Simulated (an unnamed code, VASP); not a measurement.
## Two plane-wave programs on In3Se

The input INCAR:

```
SYSTEM = In3Se
PREC = Accurate
ENCUT = 520
EDIFF = 1E-6
ISMEAR = 0
SIGMA = 0.15
LREAL = .FALSE.
LASPH = .TRUE.
NELM = 100
ALGO = Normal
ISIF = 2
LWAVE = .FALSE.
LCHARG = .FALSE.
GGA = PE
IVDW = 12
NBANDS = 30
```

File KPOINTS:

```
regular mesh
0
G
  10 10 10
  0 0 0
```

File POSCAR:

```
In3Se
1.0
    4.9829506918      0.0000000000      0.0000000000
    0.0000000000      4.7008968791      0.0000000000
    0.0000000000      0.0000000000      4.7008968791
In Se
3 1
Direct
    0.0000000000      0.5000000000      0.5000000000
    0.5000000000      0.0000000000      0.5000000000
    0.5000000000      0.5000000000      0.0000000000
    0.0000000000      0.0000000000      0.0000000000
```

Input for the unnamed code:

```yaml
crystal:
  lattice:
    - [4.982950681, 0.0, 0.0]
    - [0.0, 4.7008968689, 0.0]
    - [0.0, 0.0, 4.7008968689]
  atoms:
    - { symbol: In, position: [0.0, 0.5, 0.5] }
    - { symbol: In, position: [0.5, 0.0, 0.5] }
    - { symbol: In, position: [0.5, 0.5, 0.0] }
    - { symbol: Se, position: [0.0, 0.0, 0.0] }
basis:
  ecutwfc: 420
kpoints:
  mp_grid: { grid: [10, 10, 10] }
hamiltonian:
  xc: pbe
  dispersion: d3bj
scf:
  occupations: { method: gaussian, width: 0.15 }
output:
  forces: true
  stress: true
  eigenvalues: true
```

Change from the starting cell: strain +0.0600 x Voigt [1, 0, 0, 0, 0, 0], atoms carried along.

Alike in both runs: task single point; functional PBE; dispersion D3(BJ); k mesh 10 × 10 × 10; occupations gaussian, width 0.15 eV; no spin polarisation.

```csv
,VASP,unnamed code
version,VASP 6.6.1,unnamed code
potentials or method,"VASP PAW PBE potentials, release 64 (In_d, Se)","scalar-relativistic, plane waves, PAW"
plane-wave cutoff (eV),520,420
valence electrons in the cell,45,55
```

|  | VASP | unnamed code | unnamed code less VASP |
| --- | --- | --- | --- |
| gap on the k mesh at the Fermi level (eV) | none | none | - |
| pressure (GPa) | -2.0 | -2.0 | +0.02 |
| traceless stress, the component that is largest in VASP (GPa) | -0.31 | -0.31 | +0.003 |

A gap of «none» marks a metal or a gap that the smearing closes. VASP's potentials hold 45 valence electrons a cell and the unnamed code's 55, so a difference there can come from the potentials and not from the codes.

Run times:

- unnamed code: 32 s of wall time on 1 thread of an Arm Neoverse V1, started by `dft run input.yaml --threads 1 --pin off --max-ram 2560MiB --backend cpu --events-out ev --progress --plain --runs-dir out`.

Each time is that of a single run on a host shared with other jobs, which can slow it. A run may also have computed things that aren't shown. The unnamed code was a development build. These times show the scale of the cost.
